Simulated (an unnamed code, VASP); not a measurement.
**One calculation of Te2Mo, two programs**

The input INCAR:

```
SYSTEM = Te2Mo
AGGAC = 1.0 ; AGGAX = 1.0
ALDAC = 0.0 ; ALDAX = 1.0
ALGO = Normal ; EDIFF = 1E-7
ENCUT = 520 ; GGA = B5
ISIF = 2 ; ISMEAR = -1
LASPH = .True. ; LCHARG = .True.
LELF = .True. ; LREAL = .False.
LVHAR = .True. ; LWAVE = .False.
NBANDS = 35 ; NELM = 100
PREC = Accurate ; SIGMA = 0.05
```

KPOINTS

```
k-points
0
Gamma
  4 8 1
  0 0 0
```

POSCAR

```
Te2Mo
1.0
    6.2756307866      0.0000000000      0.0000000000
    0.0000000000      3.4333648200      0.0000000000
   -0.0845824159      0.0000000000     35.6869671492
Te Mo
4 2
Direct
    0.4292511000      0.7500000000      0.5407035800
    0.5707489000      0.2500000000      0.4592964200
    0.9208478700      0.2500000000      0.5565273200
    0.0791521300      0.7500000000      0.4434726800
    0.1813475600      0.2500000000      0.4974653700
    0.8186524400      0.7500000000      0.5025346300
```

Contents of input.yaml:

```yaml
crystal:
  lattice:
    - [6.2756307866, 0.0, 0.0]
    - [0.0, 3.43336482, 0.0]
    - [-0.0845824159, 0.0, 35.6869671492]
  atoms:
    - { symbol: Te, position: [0.4292511, 0.75, 0.54070358] }
    - { symbol: Te, position: [0.5707489, 0.25, 0.45929642] }
    - { symbol: Te, position: [0.92084787, 0.25, 0.55652732] }
    - { symbol: Te, position: [0.07915213, 0.75, 0.44347268] }
    - { symbol: Mo, position: [0.18134756, 0.25, 0.49746537] }
    - { symbol: Mo, position: [0.81865244, 0.75, 0.50253463] }
hamiltonian:
  xc: blyp
  pseudopotentials: { kind: paw }
kpoints:
  mp_grid: { grid: [4, 8, 1] }
scf:
  occupations: { method: fermi_dirac, width: 0.05 }
output:
  forces: true
  stress: true
  eigenvalues: true
  write_density: true
  write_potential: true
  elf: true
  volumetric_format: npy
```

Alike in both runs: task single point; functional BLYP; k mesh 4 × 8 × 1; occupations fermi-dirac, width 0.05 eV; no spin polarisation.

```csv
,VASP,unnamed code
version,VASP 6.6.1,unnamed code
potentials or method,"VASP PAW PBE potentials, release 64 (Te, Mo_sv)",unnamed-code PAW
plane-wave cutoff (eV),520,420
valence electrons in the cell,52,92
```

|  | VASP | unnamed code | unnamed code less VASP |
| --- | --- | --- | --- |
| gap on the k mesh at the Fermi level (eV) | none | none | - |
| rms of the force components (eV/Å) | 0.650 | 0.620 | -0.0299 |

VASP's potentials were made for PBE, not for BLYP. Atom by atom the forces differ by 0.030 eV/Å (rms over components). A gap of «none» marks a metal or a gap that the smearing closes. With one functional, cell and mesh, what is left measures potentials, basis and numerics. VASP's potentials hold 52 valence electrons a cell and the unnamed code's 92, so a difference there can come from the potentials and not from the codes.

Neither program's run includes spin-orbit coupling.

Cost of the runs:

- unnamed code: 23 s of wall time on 2 threads of an Arm Neoverse V2, started by `dft run input.yaml --threads 2 --pin off --max-ram 5120MiB --backend cpu --events-out ev --progress --plain --runs-dir out`.

Each run was timed once on a shared host, so it is rough. A time includes anything else that the run computed. The unnamed code was a development build. These times show the scale of the cost.
